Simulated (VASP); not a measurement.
# Ga3F2 (R-3m) in VASP: single point with PBE

Aim: the single point of Ga3F2 with PBE.

Program: VASP 6.6.1. These are calculated values, not measurements. Logs are shortened: lines on timing, memory, paths and dates and some standing lists are left out, and cuts for length are marked.

## (1) The cell of the first run

The structure is trigonal, space group R-3m (No. 166). The conventional cell has a = 3.026 Å, b = 3.026 Å, c = 29.836 Å, α = 90.00°, β = 90.00°, γ = 120.00°. Ga (site symmetry -3m) has 6 F at 2.63 Å and 6 Ga at 3.03 Å within 3.5 Å. Within 3.2 Å of Ga (site symmetry 3m) lie 3 F at 2.45 Å and 9 Ga at 3.03 to 3.10 Å. F (site symmetry 3m) has 6 Ga at 2.45 to 2.63 Å and 6 F at 3.03 Å within 3.2 Å.

## (2) Single point, PBE

The input, INCAR:

```
SYSTEM = Ga3F2
PREC = Accurate
ENCUT = 520
EDIFF = 1E-7
ISMEAR = 0
SIGMA = 0.1
LREAL = .False.
LASPH = .True.
NELM = 100
ALGO = Normal
ISIF = 2
LWAVE = .False.
LCHARG = .False.
GGA = PE
NBANDS = 34
```

The input, KPOINTS:

```
regular mesh
0
Gamma
  6 6 6
  0 0 0
```

The input, POSCAR:

```
Ga3F2
1.0
    1.5130214221      0.8735433253      9.9451857810
   -1.5130214221      0.8735433253      9.9451857810
    0.0000000000     -1.7470866507      9.9451857810
Ga F
3 2
Direct
    0.0000000000      0.0000000000      0.0000000000
    0.2096452333      0.2096452333      0.2096452333
    0.7903547667      0.7903547667      0.7903547667
    0.3992877114      0.3992877114      0.3992877114
    0.6007122886      0.6007122886      0.6007122886
```

Potentials or basis: VASP PAW PBE potentials, release 64 (Ga_d, F).

Command:

```
$ cat potpaw_PBE.64/Ga_d/POTCAR potpaw_PBE.64/F/POTCAR > POTCAR
$ mpirun -np 1 vasp_std > vasp.out
```

OUTCAR:

```text
SYSTEM = Ga3F2
   PREC = Accurate
   ENCUT = 520
   EDIFF = 1E-7
   ISMEAR = 0
   LREAL = .False.
   LASPH = .True.
   NELM = 100
   ISIF = 2
   GGA = PE

 ion  position               nearest neighbor table
   1  0.000  0.000  0.000-
   2  0.210  0.210  0.210-
   3  0.790  0.790  0.790-
   4  0.399  0.399  0.399-
   5  0.601  0.601  0.601-

  LATTYP: Found a trigonal (rhomboedric) cell.
 ALAT       =    10.0974765156
 COS(alpha) =     0.9550950263

  Lattice vectors:

 A1 = (   1.5130214221,   0.8735433253,   9.9451857810)
 A2 = (  -1.5130214221,   0.8735433253,   9.9451857810)
 A3 = (   0.0000000000,  -1.7470866507,   9.9451857810)

Analysis of symmetry for initial positions (statically):
=====================================================================
 Subroutine PRICEL returns:
 Original cell was already a primitive cell.

 Routine SETGRP: Setting up the symmetry group for a
 trigonal (rhombohedral) supercell.

 Subroutine GETGRP returns: Found 12 space group operations
 (whereof 12 operations were pure point group operations)
 out of a pool of 12 trial point group operations.

The static configuration has the point symmetry D_3d.

Analysis of symmetry for dynamics (positions and initial velocities):
=====================================================================
 Subroutine PRICEL returns:
 Original cell was already a primitive cell.

 Routine SETGRP: Setting up the symmetry group for a
 trigonal (rhombohedral) supercell.

 Subroutine GETGRP returns: Found 12 space group operations
 (whereof 12 operations were pure point group operations)
 out of a pool of 12 trial point group operations.

The dynamic configuration has the point symmetry D_3d.

 Subroutine INISYM returns: Found 12 space group operations
 (whereof 12 operations are pure point group operations),
 and found     1 'primitive' translations

----------------------------------------------------------------------------------------

                                     Primitive cell

  volume of cell :      78.8667

  direct lattice vectors                    reciprocal lattice vectors
     1.513021422  0.873543325  9.945185781     0.330464587  0.190793819  0.033517054
    -1.513021422  0.873543325  9.945185781    -0.330464587  0.190793819  0.033517054
     0.000000000 -1.747086651  9.945185781     0.000000000 -0.381587637  0.033517054

  length of vectors
    10.097476516 10.097476516 10.097476516     0.383056807  0.383056807  0.383056807

  position of ions in fractional coordinates (direct lattice)
     0.000000000  0.000000000  0.000000000
     0.209645233  0.209645233  0.209645233
     0.790354767  0.790354767  0.790354767
     0.399287711  0.399287711  0.399287711
     0.600712289  0.600712289  0.600712289

  ion indices of the primitive-cell ions
   primitive index   ion index
                 1           1
                 2           2
                 3           3
                 4           4
                 5           5

----------------------------------------------------------------------------------------

 KPOINTS: regular mesh

Automatic generation of k-mesh.
 Grid dimensions read from file:
 generate k-points for:    6    6    6

 Generating k-lattice:

  Cartesian coordinates                     Fractional coordinates (reciprocal lattice)
     0.055077431  0.031798970  0.005586176     0.166666667 -0.000000000  0.000000000
    -0.055077431  0.031798970  0.005586176    -0.000000000  0.166666667  0.000000000
     0.000000000 -0.063597940  0.005586176     0.000000000  0.000000000  0.166666667

  Length of vectors
     0.063842801  0.063842801  0.063842801

  Shift w.r.t. Gamma in fractional coordinates (k-lattice)
     0.000000000  0.000000000  0.000000000

 Subroutine IBZKPT returns following result:
 ===========================================

 Found     32 irreducible k-points:

 Following reciprocal coordinates:
            Coordinates               Weight
  0.000000  0.000000  0.000000      1.000000
  0.166667  0.000000 -0.000000      6.000000
  0.333333 -0.000000 -0.000000      6.000000
  0.500000  0.000000  0.000000      3.000000
  0.166667  0.166667 -0.000000      6.000000
  0.333333  0.166667  0.000000     12.000000
[... 16 lines left out ...]
  0.500000  0.500000  0.166667      6.000000
 -0.333333  0.500000  0.166667     12.000000
 [... further k-points ...]
   k-points           NKPTS =     32   k-points in BZ     NKDIM =     32   number of bands    NBANDS=     34
   number of dos      NEDOS =    301   number of ions     NIONS =      5
   total plane-waves  NPLWV = 512000
   dimension x,y,z NGX =    80 NGY =   80 NGZ =   80
   dimension x,y,z NGXF=   160 NGYF=  160 NGZF=  160
   ions per type =               3   2
   NGX,Y,Z   is equivalent  to a cutoff of  13.17, 13.17, 13.17 a.u.
   NGXF,Y,Z  is equivalent  to a cutoff of  26.34, 26.34, 26.34 a.u.
 SYSTEM =  Ga3F2
   PREC   = accura    normal or accurate (medium, high low for compatibility)
   ISTART =      0    job   : 0-new  1-cont  2-samecut
   ICHARG =      2    charge: 1-file 2-atom 10-const
   ISPIN  =      1    spin polarized calculation?
   LNONCOLLINEAR =      F non collinear calculations
   LSORBIT =      F    spin-orbit coupling
   LASPH  =      T    aspherical Exc in radial PAW
   ENCUT  =  520.0 eV  38.22 Ry    6.18 a.u.  18.77 18.77 18.77*2*pi/ulx,y,z
   NELM   =    100;   NELMIN=  2; NELMDL= -5     # of ELM steps
   EDIFF  = 0.1E-06   stopping-criterion for ELM
   LREAL  =      F    real-space projection
   EDIFFG = 0.1E-05   stopping-criterion for IOM
   NSW    =      0    number of steps for IOM
   IBRION =     -1    ionic relax: 0-MD 1-quasi-New 2-CG
   NFREE  =      0    steps in history (QN), initial steepest desc. (CG)
   ISIF   =      2    stress and relaxation
   ISYM   =      2    0-nonsym 1-usesym 2-fastsym
   POTIM  = 0.5000    time-step for ionic-motion
   TEBEG  =    0.0;   TEEND  =   0.0 temperature during run
   PSTRESS=    0.0 pullay stress
   NELECT =      53.0000    total number of electrons
   NUPDOWN=      -1.0000    fix difference up-down
   EMIN   =  10.00;   EMAX   =-10.00  energy-range for DOS
   EFERMI =   0.00;   METHOD = LEGACY
   ISMEAR =     0;   SIGMA  =   0.10  broadening in eV -4-tet -1-fermi 0-gaus
   EFERMI_NEDOS =   21; number of points for ismear=-14 and -15
   IALGO  =     38    algorithm
   IMIX   =      4    mixing-type and parameters
     AMIX     =   0.40;   BMIX     =  1.00
     AMIX_MAG =   1.60;   BMIX_MAG =  1.00
  volume/ion in A,a.u.               =      15.77       106.44
  Fermi-wavevector in a.u.,A,eV,Ry     =   1.433955  2.709782 27.976671  2.056227
  Thomas-Fermi vector in A             =   2.553417
   LORBIT       =      0    0 simple, 1 ext, 2 COOP (PROOUT), +10 PAW based schemes
   GGA     = PE    functional components
   LHFCALC =     F    Hartree Fock is set to
   AEXX    =    0.0000 exact exchange contribution
   IVDW    =     0    specifies the selected vdW correction
   LEPSILON=     F    determine dielectric tensor
   LRPA    =     F    only Hartree local field effects (RPA)
 non-spin polarized calculation
 Gauss-broadening in eV      SIGMA  =   0.10
  energy-cutoff  :      520.00
  volume of cell :       78.87
 maximum number of plane-waves:      2152
 NGX is ok and might be reduce to    80

 number of electron      53.0000003 magnetization

 Free energy of the ion-electron system (eV)
  ---------------------------------------------------
  ext. energy  EPLUGINS =         0.00000000
  ---------------------------------------------------
  free energy    TOTEN  =       -17.83480060 eV

  energy without entropy =      -17.83019964  energy(sigma->0) =      -17.83250012

 E-fermi :   3.9509     XC(G=0): -10.5101

 val. band max:        3.8909383475   @ k =  -0.3333   0.1667   0.1667
 cond. band min:       3.9771055051   @ k =  -0.1667   0.5000   0.1667
 fundamental gap:      0.0861671576
 Fermi energy:         3.9508588315

 k-point     1 :       0.0000    0.0000    0.0000
  band No.  band energies     occupation
      1     -19.4116      2.00000
      2     -19.3890      2.00000
      3     -10.9873      2.00000
      4     -10.9320      2.00000
      5     -10.9320      2.00000
      6     -10.8244      2.00000
[... 26 lines left out ...]
     33      14.8351      0.00000
     34      14.8352      0.00000

 k-point     2 :       0.1667    0.0000   -0.0000
  band No.  band energies     occupation
      1     -19.3360      2.00000
      2     -19.3183      2.00000
      3     -10.9714      2.00000
      4     -10.9262      2.00000
      5     -10.8873      2.00000
      6     -10.8503      2.00000
[... 26 lines left out ...]
     33      12.7358      0.00000
     34      13.6118      0.00000

 k-point     3 :       0.3333   -0.0000   -0.0000
  band No.  band energies     occupation
      1     -19.1809      2.00000
      2     -19.1732      2.00000
      3     -11.0073      2.00000
      4     -10.9029      2.00000
      5     -10.8552      2.00000
      6     -10.8439      2.00000
[... 26 lines left out ...]
     33      11.3342      0.00000
     34      11.9481      0.00000

 k-point     4 :       0.5000    0.0000    0.0000
  band No.  band energies     occupation
      1     -19.1010      2.00000
      2     -19.0992      2.00000
      3     -11.0289      2.00000
      4     -10.9287      2.00000
      5     -10.8503      2.00000
      6     -10.8209      2.00000
[... 26 lines left out ...]
     33      10.9759      0.00000
     34      11.3204      0.00000

 k-point     5 :       0.1667    0.1667   -0.0000
  band No.  band energies     occupation
      1     -19.3359      2.00000
      2     -19.3183      2.00000
      3     -10.9714      2.00000
      4     -10.9262      2.00000
      5     -10.8873      2.00000
      6     -10.8503      2.00000
[... 621 lines left out ...]
 k-point    22 :      -0.1667    0.3333    0.1667
  band No.  band energies     occupation
      1     -19.1019      2.00000
      2     -19.0994      2.00000
      3     -10.9707      2.00000
      4     -10.9153      2.00000
      5     -10.8640      2.00000
      6     -10.8493      2.00000
[... 26 lines left out ...]
     33       9.4358      0.00000
     34       9.8677      0.00000

 k-point    23 :       0.5000    0.5000    0.1667
  band No.  band energies     occupation
      1     -19.1809      2.00000
      2     -19.1734      2.00000
      3     -11.0073      2.00000
      4     -10.9030      2.00000
      5     -10.8551      2.00000
      6     -10.8439      2.00000
[... 26 lines left out ...]
     33      11.5362      0.00000
     34      11.9898      0.00000

 k-point    24 :      -0.3333    0.5000    0.1667
  band No.  band energies     occupation
      1     -19.1020      2.00000
      2     -19.0995      2.00000
      3     -10.9707      2.00000
      4     -10.9156      2.00000
      5     -10.8640      2.00000
      6     -10.8493      2.00000
[... 26 lines left out ...]
     33       9.4852      0.00000
     34       9.7720      0.00000

 [... further k-points ...]

------------------------ aborting loop because EDIFF is reached ----------------------------------------

  FORCE on cell =-STRESS in cart. coord.  units (eV):
  Direction    XX          YY          ZZ          XY          YZ          ZX
  --------------------------------------------------------------------------------------
  -------------------------------------------------------------------------------------
  Total        0.0188951      0.0188951      0.0070991      0.0000000     -0.0000000      0.0000000
  in kB        0.3838543      0.3838543      0.1442178      0.0000000     -0.0000000      0.0000000
  external PRESSURE =       0.3039755 kB  Pullay stress =       0.0000000 kB

 VOLUME and BASIS-vectors are now :
 -----------------------------------------------------------------------------
  energy-cutoff  :      520.00
  volume of cell :       78.87
      direct lattice vectors                 reciprocal lattice vectors
     1.513021422  0.873543325  9.945185781     0.330464587  0.190793819  0.033517054
    -1.513021422  0.873543325  9.945185781    -0.330464587  0.190793819  0.033517054
     0.000000000 -1.747086651  9.945185781     0.000000000 -0.381587637  0.033517054

 POSITION                                       TOTAL-FORCE (eV/Angst)
 -----------------------------------------------------------------------------------
      0.00000      0.00000      0.00000         0.000000     -0.000000     -0.000000
      0.00000     -0.00000      6.25488         0.000000      0.000000     -0.039359
      0.00000     -0.00000     23.58067         0.000000     -0.000000      0.039359
      0.00000     -0.00000     11.91297         0.000000      0.000000     -0.017012
      0.00000     -0.00000     17.92259         0.000000     -0.000000      0.017012
 -----------------------------------------------------------------------------------
    total drift:                               -0.000000     -0.000000     -0.000000

  FREE ENERGIE OF THE ION-ELECTRON SYSTEM (eV)
  ---------------------------------------------------
  free  energy   TOTEN  =       -17.8348006039 eV

  energy  without entropy=      -17.8301996401  energy(sigma->0) =      -17.83250012
```

Run time: 12 min. Hardware: 1 thread of Intel Xeon Platinum 8488C (Sapphire Rapids), shared host; peak memory 0.89 GiB.

Results:

```
Free energy            : -17.8348 eV
Pressure               : 0.0 GPa
Largest force          : 0.039 eV/Å
Band gap on the k mesh : zero (an odd number of electrons rules out a gap without spin polarisation)
```

Forces on the atoms (eV/Å):
```
Ga   0.000  0.000  0.000
Ga   0.000  0.000 -0.039
Ga   0.000  0.000  0.039
F    0.000  0.000 -0.017
F    0.000  0.000  0.017
```

Levels at points of the mesh, in eV from the Fermi level:
```
           k point  band 24  band 25  band 26  band 27  band 28  band 29
(0.00, 0.00, 0.00)    -3.85    -3.80    -3.68     1.44     2.45     7.14
(0.50, 0.00, 0.00)    -3.67    -2.50    -1.90    -0.77     0.11     0.70
(0.50, 0.50, 0.00)    -3.41    -2.86    -1.66    -0.86    -0.13     1.01
(0.50, 0.50, 0.50)    -3.85    -3.85    -2.24     0.17     4.09     5.61
```

Caveat: the k points lie up to 0.40 Å⁻¹ apart, too coarse for converged energies and pressures of a metal.

The gap in the log of VASP goes by the Fermi energy; the results here count the filled bands.